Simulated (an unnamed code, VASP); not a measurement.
**Ni in VASP and in the unnamed code**

```
CELL_PARAMETERS angstrom
2.44679 0.00000 0.00000
-1.22340 2.11898 0.00000
0.00000 0.00000 8.01764
ATOMIC_POSITIONS crystal
Ni 0.00000 0.00000 0.00000
Ni 0.00000 0.00000 0.50000
Ni 0.33333 0.66667 0.25000
Ni 0.66667 0.33333 0.75000
```

Alike in both runs: functional PBEsol; k mesh 14 × 14 × 4; occupations fermi-dirac, width 0.05 eV; collinear spin.

The unnamed code relaxed the structure, and its values are those at the end. VASP's run is a single point on that final structure, the one shown.

|  | VASP | unnamed code |
| --- | --- | --- |
| version | VASP 6.6.1 | unnamed code |
| potentials or method | VASP PAW PBE potentials, release 64 (Ni) | plane waves (420 eV) with PAW, scalar-relativistic |
| plane-wave cutoff (eV) | 520 | 420 |
| valence electrons in the cell | 40 | 72 |

|  | VASP | unnamed code | unnamed code less VASP |
| --- | --- | --- | --- |
| pressure (GPa) | -0.9 | 0.0 | +0.97 |
| net moment per atom (μB) | 0.00 | 0.61 | +0.604 |
| size of the moment on the site where the two differ most (μB) | 0.12 | 0.65 | +0.528 |

The net moments are unlike, so the other rows may belong to different states. VASP's potentials were made for PBE, not for PBEsol, and the unnamed code warns of the same on its side. Site moments also hang on the region over which each program counts them. VASP's potentials hold 40 valence electrons a cell and the unnamed code's 72, so a difference there can come from the potentials and not from the codes. The unnamed code's warnings: seeded moment not kept.
